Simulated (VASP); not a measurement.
Here is a VASP 6.6.1 calculation.

File INCAR:

```
SYSTEM = Si3N4
PREC     = Accurate       ! precision mode
ENCUT    = 600            ! plane-wave cutoff, eV
EDIFF    = 1E-6           ! SCF threshold, eV
ISMEAR   = -1             ! smearing method
SIGMA    = 0.01           ! smearing width, eV
LREAL    = .FALSE.        ! projectors in reciprocal space
LASPH    = .TRUE.         ! aspherical terms in the spheres
NELM     = 120            ! most SCF steps
ALGO     = Normal         ! electronic algorithm
ISIF     = 2              ! what is computed and relaxed
LWAVE    = .FALSE.        ! write WAVECAR
LCHARG   = .FALSE.        ! write CHGCAR
GGA      = PE             ! functional
NBANDS   = 45             ! bands
GGA_COMPAT= .FALSE.
```

File KPOINTS:

```
regular mesh
0
G
  1 1 2
  0 0 0
```

File POSCAR:

```
Si3N4
1.0
    7.6633883300      0.0000000000      0.0000000000
   -3.8316941700      6.6366889800      0.0000000000
    0.0000000000      0.0000000000      2.9261390000
Si N
6 8
Direct
    0.2322653823      0.8259746528      0.7494946880
    0.4058923794      0.2317096944      0.2527049467
    0.8253894001      0.5932134239      0.2522027582
    0.1746105999      0.4067865761      0.7477972418
    0.5941076206      0.7682903056      0.7472950533
    0.7677346177      0.1740253472      0.2505053120
    0.3339298775      0.6672247687      0.7428899807
    0.6660701225      0.3327752313      0.2571100193
    0.9695678155      0.6690730697      0.7523557260
    0.2994900953      0.9703015574      0.2502739288
    0.6703706277      0.7000641563      0.2476635027
    0.3296293723      0.2999358437      0.7523364973
    0.0304321845      0.3309269303      0.2476442740
    0.7005099047      0.0296984426      0.7497260712
```

Potentials or basis: VASP PAW PBE potentials, release 64 (Si, N).

Command:

```sh
$ cat potpaw_PBE.64/Si/POTCAR potpaw_PBE.64/N/POTCAR > POTCAR
$ mpirun -np 1 vasp_std > vasp.out
```

Q: What does it give for the pressure?

A: -0.1 GPa.

Q: Estimate the band gap on the k mesh.

A: 4.36 eV.

Q: Predict the largest force.

A: 0.580 eV/Å.

Forces in eV/Å, atoms in the order of the input:
```
Si  -0.169  0.191  0.039
Si  -0.335  0.172 -0.025
Si   0.251  0.207 -0.010
Si  -0.251 -0.207  0.010
Si   0.335 -0.172  0.025
Si   0.169 -0.191 -0.039
N   -0.032 -0.003  0.102
N    0.032  0.003 -0.102
N   -0.375 -0.104 -0.047
N   -0.034 -0.578 -0.038
N   -0.430  0.314  0.031
N    0.430 -0.314 -0.031
N    0.375  0.104  0.047
N    0.034  0.578  0.038
```

Caveat: the k points lie up to 1.07 Å⁻¹ apart. A k mesh can miss the band edges.

Run time: the PBE single point behind this (14 atoms in its input) took 29 s (wall time) on one MPI rank of Intel Xeon 8481C. The host was shared, so the time is rough.
